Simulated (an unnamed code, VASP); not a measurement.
## Two plane-wave programs on Na2IF

The input POSCAR:

```
Na2IF
1.0
    1.9984997435      1.1538343649      6.4127893046
   -1.9984997435      1.1538343649      6.4127893046
    0.0000000000     -2.3076687297      6.4127893046
F I Na
1 1 2
Direct
    1.0000000000      0.0000000000      0.0000000000
    0.5000000000      0.5000000000      0.5000000000
    0.2727987692      0.2727987692      0.2727987692
    0.7272012308      0.7272012308      0.7272012308
```

INCAR.step1

```
PREC     = Accurate       # precision mode
ENCUT    = 520            # plane-wave cutoff, eV
ISMEAR   = 0              # smearing method
SIGMA    = 0.01           # smearing width, eV
LREAL    = False          # projectors in reciprocal space
LASPH    = True           # aspherical terms in the spheres
NELM     = 80             # most SCF steps
NBANDS   = 22             # bands
GGA      = PE             # functional
ALGO     = Normal         # electronic algorithm
EDIFF    = 1E-4           # SCF threshold, eV
LWAVE    = True           # write WAVECAR
LCHARG   = False          # write CHGCAR
```

Contents of INCAR.step2:

```
PREC     = Accurate       # precision mode
ENCUT    = 520            # plane-wave cutoff, eV
EDIFF    = 1E-6           # SCF threshold, eV
ISMEAR   = 0              # smearing method
SIGMA    = 0.01           # smearing width, eV
LREAL    = False          # projectors in reciprocal space
LASPH    = True           # aspherical terms in the spheres
NELM     = 80             # most SCF steps
ALGO     = Normal         # electronic algorithm
ISIF     = 2              # what is computed and relaxed
LWAVE    = False          # write WAVECAR
LCHARG   = True           # write CHGCAR
METAGGA  = R2SCAN         # meta-GGA
LMIXTAU  = True         
LELF     = True           # ELF
LVHAR    = True         
NBANDS   = 22             # bands
ISTART   = 1
```

File KPOINTS:

```
regular mesh
0
Gamma
  8 8 8
```

Input for the unnamed code:

```yaml
crystal:
  lattice:
    - [1.9984997435, 1.1538343649, 6.4127893046]
    - [-1.9984997435, 1.1538343649, 6.4127893046]
    - [0.0, -2.3076687297, 6.4127893046]
  atoms:
    - { symbol: F, position: [1.0, 0.0, 0.0] }
    - { symbol: I, position: [0.5, 0.5, 0.5] }
    - { symbol: Na, position: [0.2727987692, 0.2727987692, 0.2727987692] }
    - { symbol: Na, position: [0.7272012308, 0.7272012308, 0.7272012308] }
kpoints:
  mp_grid: { grid: [8, 8, 8] }
  band_path:
    path:
      - [0.0, 0.0, 0.0]
      - [0.5, 0.5, 0.5]
      - [0.8117508339, 0.1882491661, 0.5]
      - [0.5, -0.1882491661, 0.1882491661]
      - [0.5, 0.0, 0.0]
      - [0.344124583, -0.344124583, 0.0]
      - [0.655875417, 0.0, 0.344124583]
      - [0.5, 0.0, 0.5]
    npoints: 1
hamiltonian:
  xc: r2scan
scf:
  occupations: { method: fixed }
  n_extra_bands: 5
output:
  forces: true
  stress: true
  eigenvalues: true
```

Alike in both runs: task single point; functional r2SCAN; k mesh 8 × 8 × 8; no spin polarisation.

```csv
,VASP,unnamed code
version,VASP 6.6.1,unnamed code
potentials or method,"VASP PAW PBE potentials, release 64 (F, I, Na_pv)","plane waves, PAW"
plane-wave cutoff (eV),520,500
occupations,"gaussian, width 0.01 eV",fixed
valence electrons in the cell,28,42
```

```tsv
	VASP	unnamed code	unnamed code less VASP
gap on the k mesh at the Fermi level (eV)	2.52	2.51	-0.011
pressure (GPa)	-0.2	0.0	+0.19
```

VASP's potentials were made for PBE, not for r2SCAN. VASP's potentials hold 28 valence electrons a cell and the unnamed code's 42, so a difference there can come from the potentials and not from the codes.

Neither program's run includes spin-orbit coupling.

Time and hardware:

|  | unnamed code | VASP |
| --- | --- | --- |
| wall time | 11 s | not given |
| run on | 2 threads | 1 core |
| processor | Arm Neoverse V2 | Intel Xeon 8259CL |
| launch command | `dft run input.yaml --threads 2 --pin off --max-ram 2764MiB --backend cpu --events-out ev --progress --plain --runs-dir out` | `mpirun -np 1 vasp_std > vasp.out` |

Each time is that of a single run on a shared host, so it is rough. A run may also have computed things that aren't shown. The unnamed code was a development build.
